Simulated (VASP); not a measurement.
Wanted: the native input for a VASP 6.6.1 run.

```
Task                   : single point
Functional             : PBE
Potentials or basis    : VASP PAW PBE potentials, release 64 (Ba_sv, C_h)
Cutoff                 : 1000 eV
k mesh                 : 10 × 10 × 1
Occupations            : gaussian, width 0.01 eV
Spin                   : no spin polarisation
Dipole correction      : yes
Further INCAR settings : ALGO = Normal; EDIFF = 1e-06; NBANDS = 19; NELMDL = -8
```

The structure of Ba2C lies in POSCAR:

```
Ba2C
1.0
    3.6001246951      0.0000000000      0.0000000000
    0.0000000000      3.6001246951      0.0000000000
    0.0000000000      0.0000000000     30.0829014400
Ba C
2 1
Direct
    0.0000000000      0.0000000000      0.2482009004
    0.0000000000      0.0000000000      0.3501456400
    0.5000000000      0.5000000000      0.2991732702
```

The cell was generated, and may not be a known phase.

These files were run (other wordings do the same):

INCAR

```
ALGO = Normal ; DIPOL = 0.5 0.5 0.299
EDIFF = 1E-6 ; ENCUT = 1000
GGA = PE ; GGA_COMPAT = F
IDIPOL = 3 ; ISIF = 2
ISMEAR = 0 ; LASPH = T
LCHARG = F ; LDIPOL = T
LREAL = F ; LWAVE = F
NBANDS = 19 ; NELM = 120
NELMDL = -8 ; PREC = Accurate
SIGMA = 0.01
```

KPOINTS

```
k-points
0
Gamma
  10 10 1
```

Potentials or basis: VASP PAW PBE potentials, release 64 (Ba_sv, C_h).

Run with:

```console
$ cat potpaw_PBE.64/Ba_sv/POTCAR potpaw_PBE.64/C_h/POTCAR > POTCAR
$ mpirun -np 1 vasp_std > vasp.out
```

It gave:

```json
{
  "Largest force": "0.310 eV/Å",
  "Band gap on the k mesh": "0.01 eV (least direct gap 0.09 eV)"
}
```

Caveat: spin-orbit coupling is left out, which moves the levels of the heavy elements.

Wall time 14 min on 1 thread of Intel(R) Xeon(R) Platinum 8488C (Sapphire Rapids), on a shared host, peak memory 1.1 GiB.
